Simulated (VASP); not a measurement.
A run of VASP 6.6.1 is set up as follows.

INCAR

```
PREC = Accurate
ENCUT = 500
EDIFF = 1E-6
ISMEAR = -1
SIGMA = 0.15
LREAL = False
LASPH = True
NELM = 120
ALGO = Normal
ISIF = 2
LWAVE = False
LCHARG = False
NBANDS = 14
GGA_COMPAT = False
```

KPOINTS

```
regular mesh
0
Gamma
  16 16 16
```

Contents of POSCAR:

```
Rh
1.0
   -1.5052523266      1.5052523266      1.5052523266
    1.5052523266     -1.5052523266      1.5052523266
    1.5052523266      1.5052523266     -1.5052523266
Rh
1
Direct
    0.0000000000      0.0000000000      0.0000000000
```

Potentials or basis: VASP PAW LDA potentials, release 64 (Rh_pv).

Command:

```console
$ cat potpaw_LDA.64/Rh_pv/POTCAR > POTCAR
$ mpirun -np 1 vasp_std > vasp.out
```

Question: Estimate the band gap on the k mesh.

Answer: Zero (an odd number of electrons rules out a gap without spin polarisation).

Question: Predict the pressure.

Answer: 0.9 GPa.

Run time: the LDA single point behind this took 20 s of wall time on one MPI rank of Intel Xeon 8481C. The host was shared with other jobs.
